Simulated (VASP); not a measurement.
Set up this calculation in VASP 6.6.1, as the native input.

| Property | Result |
| --- | --- |
| Task | single point |
| Functional | PBE |
| Potentials or basis | VASP PAW PBE potentials, release 64 (Pb_d, Te, Mg) |
| Cutoff | 600 eV |
| k mesh | 4 × 4 × 4 |
| Occupations | gaussian, width 0.05 eV |
| Spin | no spin polarisation |
| Dipole correction | no |
| Further INCAR settings | ALGO = Normal; EDIFF = 1e-06; NBANDS = 21 |

The structure of Mg3TePb lies in POSCAR:

```
Mg3TePb
1.0
    5.8600000000      0.0000000000      0.0000000000
    0.0000000000      5.8600000000      0.0000000000
    0.0000000000      0.0000000000      5.8600000000
Pb Te Mg
1 1 3
Direct
    0.0000000000      0.0000000000      0.0000000000
    0.5000000000      0.5000000000      0.5000000000
    0.5000000000      0.5000000000      0.0000000000
    0.5000000000      0.0000000000      0.5000000000
    0.0000000000      0.5000000000      0.5000000000
```

These files were run (other wordings do the same):

INCAR

```
SYSTEM = Mg3TePb
PREC = Accurate
ENCUT = 600
EDIFF = 1E-6
ISMEAR = 0
SIGMA = 0.05
LREAL = .False.
LASPH = .True.
NELM = 120
ALGO = Normal
ISIF = 2
LWAVE = .False.
LCHARG = .False.
GGA = PE
NBANDS = 21
GGA_COMPAT = .False.
```

KPOINTS

```
regular mesh
0
Gamma
  4 4 4
  0 0 0
```

Potentials or basis: VASP PAW PBE potentials, release 64 (Pb_d, Te, Mg).

Launch:

```console
$ cat potpaw_PBE.64/Pb_d/POTCAR potpaw_PBE.64/Te/POTCAR potpaw_PBE.64/Mg/POTCAR > POTCAR
$ mpirun -np 1 vasp_std > vasp.out
```

Results of the run:

```
Pressure               : -3.1 GPa
Band gap on the k mesh : zero (bands 13 and 14 overlap by 0.18 eV)
```

Caveat: the cell stands under tension; semilocal functionals underestimate gaps, and a narrow one can read as zero; spin-orbit coupling is left out, which moves the levels of the heavy elements.

Wall time 46 s on 1 thread of Intel(R) Xeon(R) Processor (Emerald Rapids), on a shared host, peak memory 0.35 GiB.
